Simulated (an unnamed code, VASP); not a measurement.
**One calculation of TaN, two programs**

```
Ta N
1.0
     2.92399    0.00000    0.00000
    -1.46199    2.53225    0.00000
     0.00000    0.00000    2.87073
Ta N
1 1
Direct
  0.33333 0.66667 0.50000
  0.00000 0.00000 0.95646
```

Change from the starting cell: all N atoms moved +0.125 Å, as atom 2 towards its neighbour atom 2 (N) at 2.871 Å.

Alike in both runs: task single point; functional PBEsol; k mesh 24 × 24 × 20; occupations gaussian, width 0.15 eV; no spin polarisation.

|  | VASP | unnamed code |
| --- | --- | --- |
| version | VASP 6.6.1 | unnamed code |
| potentials or method | VASP PAW PBE potentials, release 64 (Ta_pv, N) | scalar-relativistic, plane waves, PAW |
| plane-wave cutoff (eV) | 520 | 420 |
| valence electrons in the cell | 16 | 18 |

|  | VASP | unnamed code | unnamed code less VASP |
| --- | --- | --- | --- |
| gap on the k mesh at the Fermi level (eV) | none | none | - |
| pressure (GPa) | 4.3 | 3.4 | -0.88 |
| traceless stress, the component that is largest in VASP (GPa) | 0.79 | 0.67 | -0.124 |
| rms of the force components (eV/Å) | 1.108 | 1.099 | -0.0090 |

VASP's potentials were made for PBE, not for PBEsol. Atom by atom the forces differ by 0.009 eV/Å (rms over components). A gap of «none» marks a metal or a gap that the smearing closes. With one functional, cell and mesh, what is left measures potentials, basis and numerics. VASP's potentials hold 16 valence electrons a cell and the unnamed code's 18, so a difference there can come from the potentials and not from the codes.

Spin-orbit coupling is off throughout.

Run times:

|  | VASP | unnamed code |
| --- | --- | --- |
| wall time | not given | 18 s |
| run on | 1 core | 1 thread |
| processor | Intel Xeon Platinum 8259CL (Skylake/Cascade Lake) | Intel Xeon 6975P-C (Granite Rapids) |
| launch command | `mpirun -np 1 vasp_std > vasp.out` | `dft run input.yaml --threads 1 --pin off --max-ram 2560MiB --backend cpu --events-out ev --progress --plain --runs-dir out` |

Each run was timed once on a shared host, so it is rough. A run may also have computed things that aren't shown. The unnamed code was a development build.
